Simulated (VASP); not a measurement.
# BN (Cmcm) in VASP: a series of runs, part 2 of 2

VASP 6.6.1.

## (3) Single point, PBE

Contents of INCAR:

```
SYSTEM = BN
PREC = Accurate ; ENCUT = 700
EDIFF = 1E-6 ; ISMEAR = 0
SIGMA = 0.01 ; LREAL = Auto
LASPH = .True. ; NELM = 120
ALGO = Normal ; ISIF = 2
LWAVE = .False. ; LCHARG = .False.
GGA = PE ; NBANDS = 96
GGA_COMPAT = .False. ; ISYM = -1
```

Contents of KPOINTS:

```
explicit points
1
Reciprocal
  0.25000000   0.25000000   0.25000000 1
```

Contents of POSCAR:

```
BN
1.0
    7.4650312809      0.0000000000      0.0000000000
   -3.7325156404      6.4649067293      0.0000000000
    0.0000000000      0.0000000000      6.4954828800
B N
18 18
Direct
    0.1111968464      0.2221364869      0.2500000000
    0.2221364869      0.1111968464      0.7500000000
    0.1111968464      0.5554698202      0.2500000000
    0.2221364869      0.4445301798      0.7500000000
    0.1111968464      0.8888031536      0.2500000000
    0.2221364869      0.7778635131      0.7500000000
    0.4445301798      0.2221364869      0.2500000000
    0.5554698202      0.1111968464      0.7500000000
    0.4445301798      0.5554698202      0.2500000000
    0.5554698202      0.4445301798      0.7500000000
    0.4445301798      0.8888031536      0.2500000000
    0.5554698202      0.7778635131      0.7500000000
    0.7778635131      0.2221364869      0.2500000000
    0.8888031536      0.1111968464      0.7500000000
    0.7778635131      0.5554698202      0.2500000000
    0.8888031536      0.4445301798      0.7500000000
    0.7778635131      0.8888031536      0.2500000000
    0.8888031536      0.7778635131      0.7500000000
    0.1114069253      0.2219264080      0.7500000000
    0.2219264080      0.1114069253      0.2500000000
    0.1114069253      0.5552597414      0.7500000000
    0.2219264080      0.4447402586      0.2500000000
    0.1114069253      0.8885930747      0.7500000000
    0.2219264080      0.7780735920      0.2500000000
    0.4447402586      0.2219264080      0.7500000000
    0.5552597414      0.1114069253      0.2500000000
    0.4447402586      0.5552597414      0.7500000000
    0.5552597414      0.4447402586      0.2500000000
    0.4447402586      0.8885930747      0.7500000000
    0.5552597414      0.7780735920      0.2500000000
    0.7780735920      0.2219264080      0.7500000000
    0.8885930747      0.1114069253      0.2500000000
    0.7780735920      0.5552597414      0.7500000000
    0.8885930747      0.4447402586      0.2500000000
    0.7780735920      0.8885930747      0.7500000000
    0.8885930747      0.7780735920      0.2500000000
```

Potentials or basis: VASP PAW PBE potentials, release 64 (B, N).

Launch:

```sh
$ cat potpaw_PBE.64/B/POTCAR potpaw_PBE.64/N/POTCAR > POTCAR
$ mpirun -np 1 vasp_std > vasp.out
```

OUTCAR:

```text
SYSTEM = BN
   PREC = Accurate
   ENCUT = 700
   EDIFF = 1E-6
   ISMEAR = 0
   LREAL = Auto
   LASPH = .True.
   NELM = 120
   ISIF = 2
   GGA = PE
   ISYM = -1

 ion  position               nearest neighbor table
   1  0.111  0.222  0.250-  20 1.43  22 1.44  32 1.44
   2  0.222  0.111  0.750-  19 1.43  23 1.44  25 1.44
   3  0.111  0.555  0.250-  22 1.43  34 1.44  24 1.44
   4  0.222  0.445  0.750-  21 1.43  27 1.44  19 1.44
   5  0.111  0.889  0.250-  24 1.43  20 1.44  36 1.44
   6  0.222  0.778  0.750-  23 1.43  21 1.44  29 1.44
[... 28 lines left out ...]
  35  0.778  0.889  0.750-  18 1.43  14 1.44  12 1.44
  36  0.889  0.778  0.250-  17 1.43   5 1.44  15 1.44

IMPORTANT INFORMATION: All symmetrisations will be switched off!
NOSYMM: (Re-)initialisation of all symmetry stuff for point group C_1.

----------------------------------------------------------------------------------------

                                     Primitive cell

  volume of cell :     313.4768

  direct lattice vectors                    reciprocal lattice vectors
[... 168 lines left out ...]

 k-point     1 :       0.2500    0.2500    0.2500
  band No.  band energies     occupation
      1     -14.9518      2.00000
      2     -14.7193      2.00000
      3     -14.4254      2.00000
      4     -14.4254      2.00000
      5     -14.2086      2.00000
      6     -14.2086      2.00000
[... 76 lines left out ...]
     83       9.3381      0.00000
     84       9.7140      0.00000
 [bands above 84 left out]

------------------------ aborting loop because EDIFF is reached ----------------------------------------

  FORCE on cell =-STRESS in cart. coord.  units (eV):
  Direction    XX          YY          ZZ          XY          YZ          ZX
  --------------------------------------------------------------------------------------
  -------------------------------------------------------------------------------------
  Total       21.7317702     22.0531885      6.8765263      0.2784147     -0.1076546     -0.0621490
  in kB      111.0709147    112.7136813     35.1458743      1.4229756     -0.5502221     -0.3176432
  external PRESSURE =      86.3101567 kB  Pullay stress =       0.0000000 kB

 VOLUME and BASIS-vectors are now :
 -----------------------------------------------------------------------------
  energy-cutoff  :      700.00
  volume of cell :      313.48
      direct lattice vectors                 reciprocal lattice vectors
     7.465031281  0.000000000  0.000000000     0.133957912  0.077340636  0.000000000
    -3.732515640  6.464906729  0.000000000     0.000000000  0.154681273  0.000000000
     0.000000000  0.000000000  6.495482880     0.000000000  0.000000000  0.153953142

 POSITION                                       TOTAL-FORCE (eV/Angst)
 -----------------------------------------------------------------------------------
      0.00096      1.43609      1.62387        -0.000788     -0.001931      0.000001
      1.24321      0.71888      4.87161        -0.001270     -0.001636      0.000002
     -1.24321      3.59106      1.62387        -0.000948     -0.000341     -0.000001
     -0.00096      2.87385      4.87161         0.000013     -0.001021     -0.000001
     -2.48738      5.74603      1.62387        -0.002124      0.001231     -0.000001
     -1.24513      5.02882      4.87161        -0.000936      0.000531     -0.000001
[... 28 lines left out ...]
      2.49166      5.74467      4.87161         0.002672      0.002423     -0.000006
      3.72920      5.03017      1.62387         0.000754      0.003515      0.000000
 -----------------------------------------------------------------------------------
    total drift:                               -0.000000      0.000011     -0.000002

  FREE ENERGIE OF THE ION-ELECTRON SYSTEM (eV)
  ---------------------------------------------------
  free  energy   TOTEN  =      -316.7069541513 eV

  energy  without entropy=     -316.7069541513  energy(sigma->0) =     -316.70695415
```

OSZICAR:

```text
N       E                     dE             d eps       ncg     rms          rms(c)
DAV:   1     0.915407139132E+03    0.91541E+03   -0.88032E+04   192   0.180E+03
DAV:   2    -0.269228066479E+03   -0.11846E+04   -0.11218E+04   232   0.409E+02
DAV:   3    -0.347982671236E+03   -0.78755E+02   -0.78045E+02   232   0.118E+02
DAV:   4    -0.349473443013E+03   -0.14908E+01   -0.14873E+01   232   0.164E+01
DAV:   5    -0.349507131877E+03   -0.33689E-01   -0.33667E-01   232   0.230E+00    0.341E+01
DAV:   6    -0.320056065323E+03    0.29451E+02   -0.80599E+01   224   0.298E+01    0.152E+01
DAV:   7    -0.317436050147E+03    0.26200E+01   -0.50034E+00   224   0.840E+00    0.945E+00
DAV:   8    -0.316736937308E+03    0.69911E+00   -0.28025E+00   216   0.486E+00    0.135E+00
DAV:   9    -0.316697980847E+03    0.38956E-01   -0.15154E-01   216   0.138E+00    0.556E-01
DAV:  10    -0.316706183245E+03   -0.82024E-02   -0.12262E-02   216   0.356E-01    0.133E-01
DAV:  11    -0.316706893298E+03   -0.71005E-03   -0.18800E-03   224   0.150E-01    0.712E-02
DAV:  12    -0.316706947427E+03   -0.54128E-04   -0.31020E-04   216   0.593E-02    0.217E-02
DAV:  13    -0.316706953838E+03   -0.64111E-05   -0.18591E-05   240   0.157E-02    0.653E-03
DAV:  14    -0.316706954151E+03   -0.31342E-06   -0.35484E-06   192   0.654E-03
   1 F= -.31670695E+03 E0= -.31670695E+03  d E =-.278570E-47
```

stdout:

```text
POSCAR found type information on POSCAR B N
 POSCAR found :  2 types and      36 ions
 scaLAPACK will be used
 LDA part: xc-table for (Slater+PW92), standard interpolation
 POSCAR, INCAR and KPOINTS ok, starting setup
 FFT: planning ... GRIDC
 FFT: planning ... GRID_SOFT
 FFT: planning ... GRID
 WAVECAR not read
 entering main loop
```

Run time: 2.6 min. Hardware: 1 thread of Intel Xeon 8259CL, shared host; peak memory 0.48 GiB.

Results:

```yaml
Free_energy: -316.7070 eV
Pressure: 8.6 GPa
Largest_force: 0.004 eV/Å
Band_gap_on_the_k_mesh: 4.80 eV
```

Forces in eV/Å, atoms in the order of the input:
```
B   -0.001 -0.002  0.000
B   -0.001 -0.002  0.000
B   -0.001  0.000  0.000
B    0.000 -0.001  0.000
B   -0.002  0.001  0.000
B   -0.001  0.001  0.000
B   -0.001 -0.001  0.000
B    0.000 -0.001  0.000
B    0.000  0.000  0.000
B    0.000  0.000  0.000
B    0.000  0.001  0.000
B    0.001  0.000  0.000
B    0.001 -0.001  0.000
B    0.002 -0.001  0.000
B    0.000  0.001  0.000
B    0.001  0.000  0.000
B    0.001  0.002  0.000
B    0.001  0.002  0.000
N   -0.001 -0.004  0.000
N   -0.003 -0.002  0.000
N   -0.002 -0.001  0.000
N   -0.001  0.000  0.000
N   -0.002  0.001  0.000
N    0.000  0.000  0.000
N    0.000 -0.001  0.000
N    0.000 -0.002  0.000
N    0.001 -0.001  0.000
N   -0.001  0.001  0.000
N    0.000  0.002  0.000
N    0.000  0.001  0.000
N    0.000  0.000  0.000
N    0.002 -0.001  0.000
N    0.001  0.000  0.000
N    0.002  0.001  0.000
N    0.003  0.002  0.000
N    0.001  0.004  0.000
```

Levels at points of the mesh, in eV from the valence-band top:
| k point | band 69 | band 70 | band 71 | band 72 | band 73 | band 74 | band 75 | band 76 |
| --- | --- | --- | --- | --- | --- | --- | --- | --- |
| (0.25, 0.25, 0.25) | -0.40 | -0.33 | -0.33 | 0.00 | 4.80 | 4.89 | 4.89 | 5.53 |

Caveat: the stress differs along the axes, from 4 to 11 GPa; a shifted mesh leaves out Γ, where band edges can lie; this functional lacks dispersion, which binds layers or chains, so the pressure and a relaxed spacing across them are unreliable.
